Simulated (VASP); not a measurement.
# B (Cmmm) in VASP: further runs, part 2 of 2

VASP 6.6.1. The steps go on from the part before.

## Step 3: Relaxation of cell and atoms, PBE

This run uses another cell than the first one, of 7.17 Å³/atom.

INCAR reads:

```
SYSTEM = B
PREC = Accurate
ENCUT = 600
EDIFF = 1E-6
ISMEAR = 0
SIGMA = 0.1
LREAL = .FALSE.
LASPH = .TRUE.
NELM = 60
ALGO = Normal
ISIF = 3
LWAVE = .FALSE.
LCHARG = .FALSE.
GGA = PE
IBRION = 2
NSW = 100
EDIFFG = -0.01
```

KPOINTS reads:

```
regular mesh
0
G
  14 14 8
  0 0 0
```

POSCAR reads:

```
B
1.0
    1.4374050645     -2.7370706962      0.0000000000
    1.4374050645      2.7370706962      0.0000000000
    0.0000000000      0.0000000000      5.4663348331
B
6
Direct
    0.1554148250      0.8445851750      0.7049097508
    0.8445851750      0.1554148250      0.7049097508
    0.8445851750      0.1554148250      0.2950902492
    0.1554148250      0.8445851750      0.2950902492
    0.3467397086      0.6532602914      0.0000000000
    0.6532602914      0.3467397086      0.0000000000
```

Potentials or basis: VASP PAW PBE potentials, release 64 (B).

Started as:

```console
cat potpaw_PBE.64/B/POTCAR > POTCAR
mpirun -np 1 vasp_std > vasp.out
```

OUTCAR:

```text
SYSTEM = B
   PREC = Accurate
   ENCUT = 600
   EDIFF = 1E-6
   ISMEAR = 0
   LREAL = .FALSE.
   LASPH = .TRUE.
   NELM = 60
   ISIF = 3
   GGA = PE
   IBRION = 2
   NSW = 100
   EDIFFG = -0.01

 ion  position               nearest neighbor table
   1  0.155  0.845  0.705-   2 1.70   2 1.77   2 1.77   5 1.92   6 2.16   6 2.16
   2  0.845  0.155  0.705-   1 1.70   1 1.77   1 1.77   6 1.92   5 2.16   5 2.16
   3  0.845  0.155  0.295-   4 1.70   4 1.77   4 1.77   6 1.92   5 2.16   5 2.16
   4  0.155  0.845  0.295-   3 1.70   3 1.77   3 1.77   5 1.92   6 2.16   6 2.16
   5  0.347  0.653  0.000-   6 1.68   6 1.79   6 1.79   1 1.92   4 1.92   3 2.16   2 2.16   3 2.16
                             2 2.16
   6  0.653  0.347  0.000-   5 1.68   5 1.79   5 1.79   2 1.92   3 1.92   4 2.16   1 2.16   4 2.16
                             1 2.16

  LATTYP: Found a base centered orthorhombic cell.
 ALAT       =     2.8748101290
 B/A-ratio  =     1.9041749357
 C/A-ratio  =     1.9014594313

  Lattice vectors:

 A1 = (   1.4374050645,  -2.7370706962,   0.0000000000)
 A2 = (   1.4374050645,   2.7370706962,   0.0000000000)
 A3 = (   0.0000000000,   0.0000000000,   5.4663348331)

Analysis of symmetry for initial positions (statically):
=====================================================================
 Subroutine PRICEL returns:
 Original cell was already a primitive cell.

 Routine SETGRP: Setting up the symmetry group for a
 base centered orthorhombic supercell.

 Subroutine GETGRP returns: Found  8 space group operations
 (whereof  8 operations were pure point group operations)
 out of a pool of  8 trial point group operations.

The static configuration has the point symmetry D_2h.

Analysis of symmetry for dynamics (positions and initial velocities):
=====================================================================
 Subroutine PRICEL returns:
 Original cell was already a primitive cell.
[... 169 lines left out ...]

  FORCE on cell =-STRESS in cart. coord.  units (eV):
  Direction    XX          YY          ZZ          XY          YZ          ZX
  --------------------------------------------------------------------------------------
  -------------------------------------------------------------------------------------
  Total        0.0638011     -0.6360863      0.7849489     -0.0000000      0.0000000      0.0000000
  in kB        2.3765525    -23.6938253     29.2388687     -0.0000000      0.0000000      0.0000000
  external PRESSURE =       2.6405320 kB  Pullay stress =       0.0000000 kB
[... 101 lines left out ...]
  FREE ENERGIE OF THE ION-ELECTRON SYSTEM (eV)
  ---------------------------------------------------
  free  energy   TOTEN  =       -36.4571728939 eV

  energy  without entropy=      -36.4528938097  energy(sigma->0) =      -36.45503335

[... ionic steps 4 to 44 ...]

--------------------------------------- Ionic step       45  -------------------------------------------

 number of electron      18.0000000 magnetization

------------------------ aborting loop because EDIFF is reached ----------------------------------------
[... 75 lines left out ...]
--------------------------------------- Ionic step       47  -------------------------------------------

 number of electron      18.0000000 magnetization

 Free energy of the ion-electron system (eV)
  ---------------------------------------------------
  ext. energy  EPLUGINS =         0.00000000
  ---------------------------------------------------
  free energy    TOTEN  =       -36.63010999 eV

  energy without entropy =      -36.62328728  energy(sigma->0) =      -36.62669863

 E-fermi :   3.9311     XC(G=0): -10.5167

 val. band max:        3.9210848805   @ k =  -0.2857   0.2143   0.2500
 cond. band min:       3.9333785683   @ k =  -0.3571   0.3571   0.1250
 fundamental gap:      0.0122936878
 Fermi energy:         3.9311024591

 k-point     1 :       0.0000    0.0000    0.0000
  band No.  band energies     occupation
      1     -12.0686      2.00000
      2      -8.6397      2.00000
      3      -3.6172      2.00000
      4       0.1975      2.00000
      5       0.7414      2.00000
      6       2.5425      2.00000
      7       3.4857      2.00000
      8       4.8174      0.00000
      9       5.9700      0.00000
     10       6.6819      0.00000
     11       6.9396      0.00000
     12       8.4549      0.00000
     13       9.5529      0.00000
[... 354 lines left out ...]
  band No.  band energies     occupation
      1      -9.2387      2.00000
      2      -5.7900      2.00000
      3      -4.9523      2.00000
      4      -1.6577      2.00000
      5      -1.5580      2.00000
      6      -0.9420      2.00000
      7       0.7594      2.00000
      8       1.7496      2.00000
      9       2.9515      2.00000
     10       3.5452      2.00000
     11       8.1269      0.00000
     12       8.6053      0.00000
     13       9.9863      0.00000

 [... further k-points ...]

------------------------ aborting loop because EDIFF is reached ----------------------------------------

  FORCE on cell =-STRESS in cart. coord.  units (eV):
  Direction    XX          YY          ZZ          XY          YZ          ZX
  --------------------------------------------------------------------------------------
  -------------------------------------------------------------------------------------
  Total       -0.0535131      0.0580544      0.0304577      0.0000000      0.0000000      0.0000000
  in kB       -1.6482448      1.7881198      0.9381204      0.0000000      0.0000000      0.0000000
  external PRESSURE =       0.3593318 kB  Pullay stress =       0.0000000 kB
[... 21 lines left out ...]
  FREE ENERGIE OF THE ION-ELECTRON SYSTEM (eV)
  ---------------------------------------------------
  free  energy   TOTEN  =       -36.6301099876 eV

  energy  without entropy=      -36.6232872797  energy(sigma->0) =      -36.62669863

 reached required accuracy - stopping structural energy minimisation
```

It took 52 min on 1 thread of Intel Xeon Platinum 8488C (Sapphire Rapids), shared host; peak memory 0.29 GiB.

What came out:

| Property | Result |
| --- | --- |
| Free energy | -36.6301 eV |
| Relaxed volume | 8.67 Å³/atom |
| Relaxed cell | a = 3.084 Å, b = 3.084 Å, c = 6.762 Å, α = 90.00°, β = 90.00°, γ = 126.03° |
| Space group after relaxing (to 0.1 Å) | Cmmm (No. 65) |
| Energy gained by relaxing | 29.5 meV/atom |
| Ionic steps | 47 |
| Pressure after relaxing | 0.0 GPa |
| Largest force after relaxing | 0.007 eV/Å |
| Band gap on the k mesh | zero (bands 9 and 10 overlap by 3.11 eV) |

Forces on the atoms (eV/Å):
```
B    0.000  0.007 -0.001
B    0.000 -0.007 -0.001
B    0.000 -0.007  0.001
B    0.000  0.007  0.001
B    0.000  0.004  0.000
B    0.000 -0.004  0.000
```

Stress tensor (GPa, compression positive):
```
-0.16  0.00  0.00
 0.00  0.18  0.00
 0.00  0.00  0.09
```

The path:
```tsv
step	energy change (eV)	largest force (eV/Å)	pressure (GPa)	volume (Å³)
1	0.0000	0.0536	0.26	43.01
3	-0.0040	0.1507	1.02	43.08
5	-0.0069	0.1416	0.23	43.40
7	-0.0173	0.2097	-2.06	44.36
9	-0.0196	0.3044	-3.12	44.86
11	-0.0237	0.3241	-3.24	45.03
13	-0.0427	0.4013	-3.59	45.80
15	-0.0905	0.7167	-3.46	48.78
17	-0.1068	0.5178	-2.84	48.44
19	-0.1198	0.3107	1.74	49.63
21	-0.1421	0.1982	0.15	49.23
23	-0.1434	0.2421	4.06	49.88
25	-0.1691	0.0887	2.05	49.57
27	-0.1730	0.0483	0.33	50.02
29	-0.1733	0.0326	-0.01	50.15
31	-0.1736	0.0318	-0.03	50.28
33	-0.1740	0.0574	0.15	50.36
35	-0.1744	0.0268	0.15	50.43
37	-0.1744	0.1729	0.11	50.76
39	-0.1748	0.0806	0.12	50.63
41	-0.1754	0.0611	0.07	50.91
43	-0.1759	0.0522	0.06	51.37
45	-0.1765	0.0318	0.23	51.75
47	-0.1769	0.0071	0.04	52.02
```

Final structure:
```cif
data_structure
_symmetry_space_group_name_H-M 'P 1'
_symmetry_Int_Tables_number 1
_cell_length_a 3.0842
_cell_length_b 3.0842
_cell_length_c 6.7616
_cell_angle_alpha 90.000
_cell_angle_beta 90.000
_cell_angle_gamma 126.028
_cell_volume 52.02
loop_
_atom_site_label
_atom_site_type_symbol
_atom_site_fract_x
_atom_site_fract_y
_atom_site_fract_z
_atom_site_occupancy
B1 B 0.15360 0.84640 0.76539 1
B2 B 0.84640 0.15360 0.76539 1
B3 B 0.84640 0.15360 0.23461 1
B4 B 0.15360 0.84640 0.23461 1
B5 B 0.34728 0.65272 0.00000 1
B6 B 0.65272 0.34728 0.00000 1
```

Levels at points of the mesh, in eV from the Fermi level:
```tsv
k point	band 6	band 7	band 8	band 9	band 10	band 11	band 12	band 13
(0.00, 0.00, 0.00)	-1.39	-0.45	0.89	2.04	2.75	3.01	4.52	5.62
(0.50, 0.00, 0.00)	-3.90	-3.11	-2.90	-2.70	1.03	2.11	5.05	5.55
(0.50, 0.50, 0.00)	-3.78	-3.53	-0.70	-0.30	2.61	3.15	3.15	5.43
(0.00, 0.00, 0.50)	-1.38	-0.53	0.94	2.00	3.01	4.53	4.88	5.66
(0.50, 0.00, 0.50)	-3.59	-3.02	-2.85	-2.35	0.09	1.27	4.95	6.33
(0.50, 0.50, 0.50)	-3.77	-3.15	-1.66	-0.35	1.58	3.23	3.27	5.25
```

Caveat: the volume moved by over 15 % at a fixed basis, so the end points are rough; this functional lacks dispersion, which binds layers or chains, so the pressure and a relaxed spacing across them are unreliable.
